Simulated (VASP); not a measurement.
Here is a VASP 6.6.1 calculation.

File INCAR:

```
SYSTEM = ScRu3
  PREC = Accurate
  ENCUT = 520
  EDIFF = 1E-7
  ISMEAR = -1
  SIGMA = 0.05
  LREAL = .FALSE.
  LASPH = .TRUE.
  NELM = 100
  ALGO = Normal
  ISIF = 2
  LWAVE = .FALSE.
  LCHARG = .FALSE.
  GGA = PE
  NBANDS = 34
```

The input KPOINTS:

```
Automatic mesh
0
G
  6 6 6
  0 0 0
```

The input POSCAR:

```
ScRu3
1.0
    3.7808995200      0.0000000000      0.0000000000
    0.0000000000      3.7808995200      0.0000000000
    0.0000000000      0.0000000000      3.9384370000
Ru Sc
3 1
Direct
    0.5000000000      0.5000000000      0.0000000000
    0.5000000000      0.0000000000      0.5000000000
    0.0000000000      0.5000000000      0.5000000000
    0.0000000000      0.0000000000      0.0000000000
```

Potentials or basis: VASP PAW PBE potentials, release 64 (Ru_pv, Sc_sv).

The run is started by

```console
$ cat potpaw_PBE.64/Ru_pv/POTCAR potpaw_PBE.64/Sc_sv/POTCAR > POTCAR
$ mpirun -np 1 vasp_std > vasp.out
```

Problem. What does it give for the band gap on the k mesh?

Solution. Zero (an odd number of electrons rules out a gap without spin polarisation).

Problem. Predict the pressure.

Solution. 17.5 GPa.

Stress tensor (GPa, compression positive):
```
19.70  0.00  0.00
 0.00 19.70  0.00
 0.00  0.00 13.24
```

Caveat: the stress differs along the axes, from 13 to 20 GPa.

Cost: the PBE single point behind this (4 atoms in its input) took 1.9 min (wall time) on one MPI rank of Intel Xeon Platinum 8375C (Ice Lake). The host was shared with other jobs, which can slow a run.
